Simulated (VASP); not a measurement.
The system is Hg2O.

```
Hg O
1.0
     3.01506    0.00000    0.00000
     0.00000    4.93821    0.00000
     0.00000    0.00000    4.96378
Hg O
2 1
Cartesian
  0.0000 3.5780 2.4819
  0.0000 1.3603 2.4819
  1.5075 0.0000 0.0000
```

The cell was generated, and may not be a known phase.

| Property | Result |
| --- | --- |
| Program | VASP 6.6.1 |
| Task | relaxation of cell and atoms |
| Functional | PBE |
| Potentials or basis | VASP PAW PBE potentials, release 64 (Hg, O) |
| Cutoff | 600 eV |
| k mesh | 5 × 3 × 3 |
| Occupations | gaussian, width 0.15 eV |
| Spin | no spin polarisation |

At the start: pressure 12.5 GPa; volume 24.64 Å³/atom.

Where does the relaxation end?

Over 19 steps the energy falls by 1228.2 meV/atom and the volume is 18.35 Å³/atom (-25.5 %); space group Pmmm (No. 47, to 0.1 Å) before and after.

The path:
```csv
step,energy change (eV),largest force (eV/Å),pressure (GPa),volume (Å³)
1,0.0000,9.8729,12.48,73.91
2,-0.9827,4.0130,0.94,91.93
3,-1.0204,3.8464,0.74,91.46
4,-1.5246,0.3196,-8.15,96.08
5,-1.6505,0.2044,-6.30,94.62
6,-2.1240,0.4123,-3.20,80.95
7,-2.1776,0.5521,-0.71,76.44
8,-2.4143,0.6123,-0.50,71.75
9,-2.8693,1.6963,5.92,57.63
10,-3.0248,1.2563,3.21,57.61
11,-3.1672,0.8551,0.44,57.42
12,-3.0056,0.2307,3.48,56.42
13,-3.1820,0.6045,0.03,57.21
14,-3.3808,0.4109,-1.73,57.19
15,-3.5147,0.3496,-1.91,57.00
16,-3.6130,0.2736,-0.90,55.70
17,-3.6694,0.0132,1.66,54.03
18,-3.6698,0.0257,2.04,53.82
19,-3.6845,0.0717,0.08,55.06
```

Final structure:
```cif
data_structure
_symmetry_space_group_name_H-M 'P 1'
_symmetry_Int_Tables_number 1
_cell_length_a 3.1770
_cell_length_b 5.6711
_cell_length_c 3.0558
_cell_angle_alpha 90.000
_cell_angle_beta 90.000
_cell_angle_gamma 90.000
_cell_volume 55.06
loop_
_atom_site_label
_atom_site_type_symbol
_atom_site_fract_x
_atom_site_fract_y
_atom_site_fract_z
_atom_site_occupancy
Hg1 Hg 0.00000 0.74005 0.50000 1
Hg2 Hg 0.00000 0.25995 0.50000 1
O1 O 0.50000 0.00000 0.00000 1
```

Caveat: the k points lie up to 0.69 Å⁻¹ apart in the final cell, too coarse for converged energies and pressures of a metal; the volume moved by over 15 % at a fixed basis, so the end points are rough; the relaxation stopped at a loose force limit of 0.08 eV/Å, so its end isn't a converged minimum.

The PBE cell relaxation behind this (3 atoms in its input) took 7.2 min of wall time on one MPI rank of Intel Xeon 8481C. Launch command: `mpirun -np 1 vasp_std > vasp.out`. The host was shared, so the time is rough.
